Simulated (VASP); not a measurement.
# TaC in VASP: relaxation of the atoms with PBEsol

Aim: the relaxation of the atoms of TaC with PBEsol.

All numbers are computed with VASP 6.6.1; they aren't measurements. Logs are shortened: lines on timing, memory, paths and dates and some standing lists are left out, and cuts for length are marked.

## (1) The cell of the first run

The cell holds a slab with vacuum, 6 atoms: a = 3.139 Å, b = 3.139 Å, c = 23.408 Å, α = 90.00°, β = 90.00°, γ = 120.00°.

## (2) Relaxation of the atoms, PBEsol

Input file INCAR:

```
PREC = Accurate
ENCUT = 520
EDIFF = 1E-7
ISMEAR = 0
SIGMA = 0.1
LREAL = False
LASPH = True
NELM = 100
ALGO = Normal
ISIF = 2
LWAVE = False
LCHARG = False
LDIPOL = True
IDIPOL = 3
DIPOL = 0.5 0.5 0.500
GGA = PS
IBRION = 2
NSW = 90
EDIFFG = -0.03
```

Input file KPOINTS:

```
Automatic mesh
0
Gamma
  9 9 1
```

Input file POSCAR:

```
TaC
1.0
    3.1393032032      0.0000000000      0.0000000000
   -1.5696516016      2.7187163242      0.0000000000
    0.0000000000      0.0000000000     23.4080758298
C Ta
3 3
Selective dynamics
Direct
    0.3333333333      0.6666666667      0.3631225421  F F F
    0.0000000000      0.0000000000      0.4726245084  F F F
    0.6666666667      0.3333333333      0.5821264748  T T T
    0.6666666667      0.3333333333      0.4178735252  F F F
    0.3333333333      0.6666666667      0.5273754916  T T T
    0.0000000000      0.0000000000      0.6368774579  T T T
```

Potentials or basis: VASP PAW PBE potentials, release 64 (C, Ta_pv).

The run is started by

```
$ cat potpaw_PBE.64/C/POTCAR potpaw_PBE.64/Ta_pv/POTCAR > POTCAR
$ mpirun -np 1 vasp_std > vasp.out
```

OUTCAR:

```text
PREC = Accurate
   ENCUT = 520
   EDIFF = 1E-7
   ISMEAR = 0
   LREAL = False
   LASPH = True
   NELM = 100
   ISIF = 2
   GGA = PS
   IBRION = 2
   NSW = 90
   EDIFFG = -0.03

 ion  position               nearest neighbor table
   1  0.333  0.667  0.363-   4 2.22   4 2.22   4 2.22
   2  0.000  0.000  0.473-   5 2.22   4 2.22   5 2.22   4 2.22   5 2.22   4 2.22
   3  0.667  0.333  0.582-   6 2.22   6 2.22   6 2.22   5 2.22   5 2.22   5 2.22
   4  0.667  0.333  0.418-   1 2.22   1 2.22   1 2.22   2 2.22   2 2.22   2 2.22   5 3.14   5 3.14
                             5 3.14
   5  0.333  0.667  0.527-   2 2.22   3 2.22   3 2.22   2 2.22   2 2.22   3 2.22   6 3.14   6 3.14
                             6 3.14   4 3.14   4 3.14   4 3.14
   6  0.000  0.000  0.637-   3 2.22   3 2.22   3 2.22   5 3.14   5 3.14   5 3.14

  LATTYP: Found a hexagonal cell.
 ALAT       =     3.1393032032
 C/A-ratio  =     7.4564558804

  Lattice vectors:

 A1 = (   3.1393032032,   0.0000000000,   0.0000000000)
 A2 = (  -1.5696516016,   2.7187163242,   0.0000000000)
 A3 = (   0.0000000000,   0.0000000000,  23.4080758298)

Analysis of symmetry for initial positions (statically):
=====================================================================
 Subroutine PRICEL returns:
 Original cell was already a primitive cell.

 Routine SETGRP: Setting up the symmetry group for a
 hexagonal supercell.

 Subroutine GETGRP returns: Found  6 space group operations
 (whereof  6 operations were pure point group operations)
 out of a pool of 24 trial point group operations.

The static configuration has the point symmetry C_3v.

Analysis of symmetry for dynamics (positions and initial velocities):
=====================================================================
 Subroutine PRICEL returns:
 Original cell was already a primitive cell.

 Routine SETGRP: Setting up the symmetry group for a
 hexagonal supercell.

 Subroutine GETGRP returns: Found  6 space group operations
 (whereof  6 operations were pure point group operations)
 out of a pool of 24 trial point group operations.

The dynamic configuration has the point symmetry C_3v.

Analysis of constrained symmetry for selective dynamics:
=====================================================================
 Subroutine PRICEL returns:
 Original cell was already a primitive cell.

 Routine SETGRP: Setting up the symmetry group for a
 hexagonal supercell.

 Subroutine GETGRP returns: Found  6 space group operations
 (whereof  6 operations were pure point group operations)
 out of a pool of 24 trial point group operations.

The constrained configuration has the point symmetry C_3v.

 Subroutine INISYM returns: Found  6 space group operations
 (whereof  6 operations are pure point group operations),
 and found     1 'primitive' translations

----------------------------------------------------------------------------------------

                                     Primitive cell

  volume of cell :     199.7850

  direct lattice vectors                    reciprocal lattice vectors
     3.139303203  0.000000000  0.000000000     0.318542025  0.183910324  0.000000000
    -1.569651602  2.718716324  0.000000000     0.000000000  0.367820648  0.000000000
     0.000000000  0.000000000 23.408075830     0.000000000  0.000000000  0.042720299

  length of vectors
     3.139303203  3.139303203 23.408075830     0.367820648  0.367820648  0.042720299

  position of ions in fractional coordinates (direct lattice)
     0.333333333  0.666666667  0.363122542
     0.000000000  0.000000000  0.472624508
     0.666666667  0.333333333  0.582126475
     0.666666667  0.333333333  0.417873525
     0.333333333  0.666666667  0.527375492
     0.000000000  0.000000000  0.636877458

  ion indices of the primitive-cell ions
   primitive index   ion index
                 1           1
                 2           2
                 3           3
                 4           4
                 5           5
                 6           6

----------------------------------------------------------------------------------------

 KPOINTS: Automatic mesh

Automatic generation of k-mesh.
 Grid dimensions read from file:
 generate k-points for:    9    9    1

 Generating k-lattice:

  Cartesian coordinates                     Fractional coordinates (reciprocal lattice)
     0.035393558  0.020434480  0.000000000     0.111111111  0.000000000  0.000000000
     0.000000000  0.040868961  0.000000000     0.000000000  0.111111111  0.000000000
     0.000000000  0.000000000  0.042720299     0.000000000  0.000000000  1.000000000

  Length of vectors
     0.040868961  0.040868961  0.042720299

  Shift w.r.t. Gamma in fractional coordinates (k-lattice)
     0.000000000  0.000000000  0.000000000

 Subroutine IBZKPT returns following result:
 ===========================================

 Found     12 irreducible k-points:

 Following reciprocal coordinates:
            Coordinates               Weight
  0.000000  0.000000  0.000000      1.000000
  0.111111  0.000000  0.000000      6.000000
  0.222222  0.000000  0.000000      6.000000
  0.333333  0.000000  0.000000      6.000000
  0.444444  0.000000  0.000000      6.000000
  0.111111  0.111111  0.000000      6.000000
  0.222222  0.111111  0.000000     12.000000
  0.333333  0.111111  0.000000     12.000000
  0.444444  0.111111  0.000000      6.000000
  0.222222  0.222222  0.000000      6.000000
  0.333333  0.222222  0.000000     12.000000
  0.333333  0.333333  0.000000      2.000000
   k-points           NKPTS =     12   k-points in BZ     NKDIM =     12   number of bands    NBANDS=     27
   number of dos      NEDOS =    301   number of ions     NIONS =      6
   total plane-waves  NPLWV = 103680
   dimension x,y,z NGX =    24 NGY =   24 NGZ =  180
   dimension x,y,z NGXF=    48 NGYF=   48 NGZF=  360
   ions per type =               3   3
   NGX,Y,Z   is equivalent  to a cutoff of  12.71, 12.71, 12.78 a.u.
   NGXF,Y,Z  is equivalent  to a cutoff of  25.42, 25.42, 25.57 a.u.
 SYSTEM =  unknown system
   PREC   = accura    normal or accurate (medium, high low for compatibility)
   ISTART =      0    job   : 0-new  1-cont  2-samecut
   ICHARG =      2    charge: 1-file 2-atom 10-const
   ISPIN  =      1    spin polarized calculation?
   LNONCOLLINEAR =      F non collinear calculations
   LSORBIT =      F    spin-orbit coupling
   LASPH  =      T    aspherical Exc in radial PAW
   ENCUT  =  520.0 eV  38.22 Ry    6.18 a.u.   5.84  5.84 43.52*2*pi/ulx,y,z
   NELM   =    100;   NELMIN=  2; NELMDL= -5     # of ELM steps
   EDIFF  = 0.1E-06   stopping-criterion for ELM
   LREAL  =      F    real-space projection
   EDIFFG = -.3E-01   stopping-criterion for IOM
   NSW    =     90    number of steps for IOM
   IBRION =      2    ionic relax: 0-MD 1-quasi-New 2-CG
   NFREE  =      1    steps in history (QN), initial steepest desc. (CG)
   ISIF   =      2    stress and relaxation
   ISYM   =      2    0-nonsym 1-usesym 2-fastsym
   POTIM  = 0.5000    time-step for ionic-motion
   TEBEG  =    0.0;   TEEND  =   0.0 temperature during run
   PSTRESS=    0.0 pullay stress
   NELECT =      45.0000    total number of electrons
   NUPDOWN=      -1.0000    fix difference up-down
   EMIN   =  10.00;   EMAX   =-10.00  energy-range for DOS
   EFERMI =   0.00;   METHOD = LEGACY
   ISMEAR =     0;   SIGMA  =   0.10  broadening in eV -4-tet -1-fermi 0-gaus
   EFERMI_NEDOS =   21; number of points for ismear=-14 and -15
   IALGO  =     38    algorithm
   IMIX   =      4    mixing-type and parameters
     AMIX     =   0.40;   BMIX     =  1.00
     AMIX_MAG =   1.60;   BMIX_MAG =  1.00
  volume/ion in A,a.u.               =      33.30       224.70
  Fermi-wavevector in a.u.,A,eV,Ry     =   0.996073  1.882306 13.499189  0.992162
  Thomas-Fermi vector in A             =   2.128137
   LORBIT       =      0    0 simple, 1 ext, 2 COOP (PROOUT), +10 PAW based schemes
   GGA     = PS    functional components
   LHFCALC =     F    Hartree Fock is set to
   AEXX    =    0.0000 exact exchange contribution
   IVDW    =     0    specifies the selected vdW correction
   LEPSILON=     F    determine dielectric tensor
   LRPA    =     F    only Hartree local field effects (RPA)
 conjugate gradient relaxation of ions
 non-spin polarized calculation
 Gauss-broadening in eV      SIGMA  =   0.10
  energy-cutoff  :      520.00
  volume of cell :      199.78
 maximum number of plane-waves:      5407
 NGX is ok and might be reduce to    24

 dipolmoment           0.000000      0.000000      0.056334 electrons x Angstroem

--------------------------------------- Ionic step        1  -------------------------------------------

 number of electron      44.9999995 magnetization

 Free energy of the ion-electron system (eV)
  ---------------------------------------------------
  ext. energy  EPLUGINS =         0.00000000
  ---------------------------------------------------
  free energy    TOTEN  =       -65.08718978 eV

  energy without entropy =      -65.05798907  energy(sigma->0) =      -65.07258942

------------------------ aborting loop because EDIFF is reached ----------------------------------------

  FORCE on cell =-STRESS in cart. coord.  units (eV):
  Direction    XX          YY          ZZ          XY          YZ          ZX
  --------------------------------------------------------------------------------------
  -------------------------------------------------------------------------------------
  Total       -5.1576067     -5.1576067     -4.8612147     -0.0000000      0.0000000      0.0000000
  in kB      -41.3614669    -41.3614669    -38.9845487     -0.0000000      0.0000000      0.0000000
  external PRESSURE =     -40.5691608 kB  Pullay stress =       0.0000000 kB
[... 225 lines left out ...]
  energy  without entropy=      -65.1768557907  energy(sigma->0) =      -65.19394748

--------------------------------------- Ionic step        7  -------------------------------------------

 number of electron      44.9999996 magnetization

 dipolmoment           0.000000      0.000000     -0.092732 electrons x Angstroem

 Free energy of the ion-electron system (eV)
  ---------------------------------------------------
  ext. energy  EPLUGINS =         0.00000000
  ---------------------------------------------------
  free energy    TOTEN  =       -65.21121213 eV

  energy without entropy =      -65.17699617  energy(sigma->0) =      -65.19410415

 E-fermi :  -1.3491     XC(G=0):  -5.3213

 val. band max:       -1.3667542003   @ k =   0.4444   0.1111   0.0000
 cond. band min:      -1.3261870723   @ k =   0.2222   0.1111   0.0000
 fundamental gap:      0.0405671280
 Fermi energy:        -1.3490770138

 k-point     1 :       0.0000    0.0000    0.0000
  band No.  band energies     occupation
      1     -36.5532      2.00000
      2     -36.0332      2.00000
      3     -36.0332      2.00000
      4     -36.0254      2.00000
      5     -35.6354      2.00000
      6     -35.6354      2.00000
[... 349 lines left out ...]
     26       1.0116      0.00000
     27       1.2762      0.00000

------------------------ aborting loop because EDIFF is reached ----------------------------------------

 vacuum level on the upper side and lower side of the slab       (xc-potential included)        -0.971         0.951

  FORCE on cell =-STRESS in cart. coord.  units (eV):
  Direction    XX          YY          ZZ          XY          YZ          ZX
  --------------------------------------------------------------------------------------
  -------------------------------------------------------------------------------------
  Total       -3.7694752     -3.7694752     -2.9274932      0.0000000      0.0000000      0.0000000
  in kB      -30.2293353    -30.2293353    -23.4770541      0.0000000      0.0000000      0.0000000
  external PRESSURE =     -27.9785749 kB  Pullay stress =       0.0000000 kB

 VOLUME and BASIS-vectors are now :
 -----------------------------------------------------------------------------
  energy-cutoff  :      520.00
  volume of cell :      199.78
      direct lattice vectors                 reciprocal lattice vectors
     3.139303203  0.000000000  0.000000000     0.318542025  0.183910324  0.000000000
    -1.569651602  2.718716324  0.000000000     0.000000000  0.367820648  0.000000000
     0.000000000  0.000000000 23.408075830     0.000000000  0.000000000  0.042720299
[... 12 lines left out ...]
  FREE ENERGIE OF THE ION-ELECTRON SYSTEM (eV)
  ---------------------------------------------------
  free  energy   TOTEN  =       -65.2112121324 eV

  energy  without entropy=      -65.1769961749  energy(sigma->0) =      -65.19410415

 reached required accuracy - stopping structural energy minimisation

 vacuum level on the upper side and lower side of the slab         3.506         5.472
```

It took 5.2 min on 1 thread of Intel Xeon Platinum 8488C (Sapphire Rapids), shared host; peak memory 0.34 GiB.

What came out:

```
Free energy               : -65.2112 eV
Energy gained by relaxing : 20.7 meV/atom
Ionic steps               : 7
Band gap on the k mesh    : zero (an odd number of electrons rules out a gap without spin polarisation)
```

The path:
| step | energy change (eV) | largest force on free atoms (eV/Å) | pressure (GPa) |
| --- | --- | --- | --- |
| 1 | 0.0000 | 1.7156 | -4.06 |
| 2 | -0.1212 | 0.3486 | -2.82 |
| 3 | -0.1220 | 0.2472 | -2.93 |
| 4 | -0.1237 | 0.0405 | -2.89 |
| 5 | -0.1237 | 0.0368 | -2.89 |
| 6 | -0.1238 | 0.0324 | -2.86 |
| 7 | -0.1240 | 0.0228 | -2.80 |

Final structure:
```cif
data_structure
_symmetry_space_group_name_H-M 'P 1'
_symmetry_Int_Tables_number 1
_cell_length_a 3.1393
_cell_length_b 3.1393
_cell_length_c 23.4081
_cell_angle_alpha 90.000
_cell_angle_beta 90.000
_cell_angle_gamma 120.000
_cell_volume 199.78
loop_
_atom_site_label
_atom_site_type_symbol
_atom_site_fract_x
_atom_site_fract_y
_atom_site_fract_z
_atom_site_occupancy
C1 C 0.33333 0.66667 0.36312 1
C2 C 0.00000 0.00000 0.47262 1
C3 C 0.66667 0.33333 0.58456 1
Ta1 Ta 0.66667 0.33333 0.41787 1
Ta2 Ta 0.33333 0.66667 0.52842 1
Ta3 Ta 0.00000 0.00000 0.63321 1
```

Levels at points of the mesh, in eV from the Fermi level:
| k point | band 18 | band 19 | band 20 | band 21 | band 22 | band 23 | band 24 | band 25 | band 26 | band 27 |
| --- | --- | --- | --- | --- | --- | --- | --- | --- | --- | --- |
| (0.00, 0.00, 0.00) | -3.10 | -1.70 | -0.77 | -0.77 | -0.67 | 0.26 | 0.26 | 0.82 | 1.57 | 1.57 |

Caveat: the PAW data sets were made with another functional, which shifts forces and pressure a little; spin-orbit coupling is left out, which moves the levels of the heavy elements; an odd number of electrons without spin polarisation forces a metal; a magnetic or distorted state may lie lower.

The gap in the log of VASP goes by the Fermi energy; the results here count the filled bands.